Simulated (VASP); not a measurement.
Wanted: the native input for a VASP 6.6.1 run.

```yaml
Task: single point
Functional: PBE
Potentials_or_basis: VASP PAW PBE potentials, release 64 (Mg, C)
Cutoff: 600 eV
k_mesh: 6 × 6 × 5
Occupations: fermi-dirac, width 0.05 eV
Spin: no spin polarisation
Dipole_correction: no
Further_INCAR_settings: ALGO = Normal; EDIFF = 1e-06; NBANDS = 19
```

The structure of MgC2 lies in POSCAR:

```
MgC2
1.0
    3.9507770000      0.0000000000      0.0000000000
    0.0000000000      3.9507770000      0.0000000000
    0.0000000000      0.0000000000      4.9870890000
Mg C
2 4
Direct
    0.0000000000      0.0000000000      0.5000000000
    0.5000000000      0.5000000000      0.0000000000
    0.3876550000      0.6123450000      0.5000000000
    0.1123450000      0.1123450000      0.0000000000
    0.6123450000      0.3876550000      0.5000000000
    0.8876550000      0.8876550000      0.0000000000
```

One way to write it, as run:

INCAR

```
PREC = Accurate
ENCUT = 600
EDIFF = 1E-6
ISMEAR = -1
SIGMA = 0.05
LREAL = F
LASPH = T
NELM = 120
ALGO = Normal
ISIF = 2
LWAVE = F
LCHARG = T
GGA = PE
LELF = T
LVHAR = T
NBANDS = 19
GGA_COMPAT = F
```

KPOINTS

```
regular mesh
0
Gamma
  6 6 5
```

Potentials or basis: VASP PAW PBE potentials, release 64 (Mg, C).

Launch:

```console
$ cat potpaw_PBE.64/Mg/POTCAR potpaw_PBE.64/C/POTCAR > POTCAR
$ mpirun -np 1 vasp_std > vasp.out
```

Results of the run:

```json
{
 "Pressure": "-0.5 GPa",
 "Largest force": "0.011 eV/Å",
 "Band gap on the k mesh": "2.64 eV (least direct gap 2.96 eV)"
}
```

Run time: 39 s on 1 thread of Intel Xeon 8481C (shared host), peak memory 0.21 GiB.
